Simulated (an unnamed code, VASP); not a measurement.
**SnO2 in VASP and in the unnamed code**

File POSCAR:

```
SnO2
1.0
   -1.9995434671      1.9995434671      5.0255538771
    1.9995434671     -1.9995434671      5.0255538771
    1.9995434671      1.9995434671     -5.0255538771
Sn O
2 4
Direct
    0.7500000000      0.2500000000      0.5000000000
    0.0000000000      0.0000000000      0.0000000000
    0.7963663280      0.7963663280      0.0000000000
    0.9536336720      0.4536336720      0.5000000000
    0.2036336720      0.2036336720      0.0000000000
    0.5463663280      0.0463663280      0.5000000000
```

Contents of INCAR.step1:

```
ALGO = Normal ; EDIFF = 1E-4
ENCUT = 520 ; GGA = PE
ISMEAR = 0 ; LASPH = T
LCHARG = F ; LREAL = F
LWAVE = T ; NBANDS = 35
NELM = 60 ; PREC = Accurate
SIGMA = 0.05
```

The input INCAR.step2:

```
ALGO = Normal ; EDIFF = 1E-6
ENCUT = 520 ; ISIF = 2
ISMEAR = 0 ; ISTART = 1
LASPH = T ; LCHARG = T
LELF = T ; LMIXTAU = T
LREAL = F ; LVHAR = T
LWAVE = F ; METAGGA = R2SCAN
NBANDS = 35 ; NELM = 60
PREC = Accurate ; SIGMA = 0.05
```

The input KPOINTS:

```
k-points
0
Gamma
  10 10 10
```

Input for the unnamed code:

```yaml
crystal:
  lattice:
    - [-1.9995434671, 1.9995434671, 5.0255538771]
    - [1.9995434671, -1.9995434671, 5.0255538771]
    - [1.9995434671, 1.9995434671, -5.0255538771]
  atoms:
    - { symbol: Sn, position: [0.75, 0.25, 0.5] }
    - { symbol: Sn, position: [0.0, 0.0, 0.0] }
    - { symbol: O, position: [0.796366328, 0.796366328, 0.0] }
    - { symbol: O, position: [0.953633672, 0.453633672, 0.5] }
    - { symbol: O, position: [0.203633672, 0.203633672, 0.0] }
    - { symbol: O, position: [0.546366328, 0.046366328, 0.5] }
basis:
  ecutwfc: 500
kpoints:
  mp_grid: { grid: [10, 10, 10] }
hamiltonian:
  xc: r2scan
scf:
  occupations: { method: gaussian, width: 0.05 }
output:
  forces: true
  stress: true
  eigenvalues: true
```

Change from the starting cell: strain -0.0150 x Voigt [0, 0, 1, 0, 0, 0], atoms carried along.

Alike in both runs: task single point; functional r2SCAN; k mesh 10 × 10 × 10; occupations gaussian, width 0.05 eV; no spin polarisation.

```csv
,VASP,unnamed code
version,VASP 6.6.1,unnamed code
potentials or method,"VASP PAW PBE potentials, release 64 (Sn_d, O)","scalar-relativistic, plane waves, PAW"
plane-wave cutoff (eV),520,500
valence electrons in the cell,52,52
```

```csv
,VASP,unnamed code,unnamed code less VASP
gap on the k mesh at the Fermi level (eV),2.58,2.55,-0.025
least direct gap on the mesh (eV),3.02,2.99,-0.026
pressure (GPa),4.5,3.4,-1.08
"traceless stress, the component that is largest in VASP (GPa)",3.26,2.84,-0.425
rms of the force components (eV/Å),0.169,0.143,-0.0265
```

VASP's potentials were made for PBE, not for r2SCAN. Atom by atom the forces differ by 0.026 eV/Å (rms over components).

Run times:

- unnamed code: 25 s of wall time on 1 thread of an Intel Xeon at 2.7 GHz, started by `dft run input.yaml --threads 1 --pin off --max-ram 2560MiB --backend cpu --events-out ev --progress --plain --runs-dir out`.

Each time is that of a single run on a shared host, so it is rough. A time includes anything else that the run computed. The unnamed code was a development build. These times show the scale of the cost.
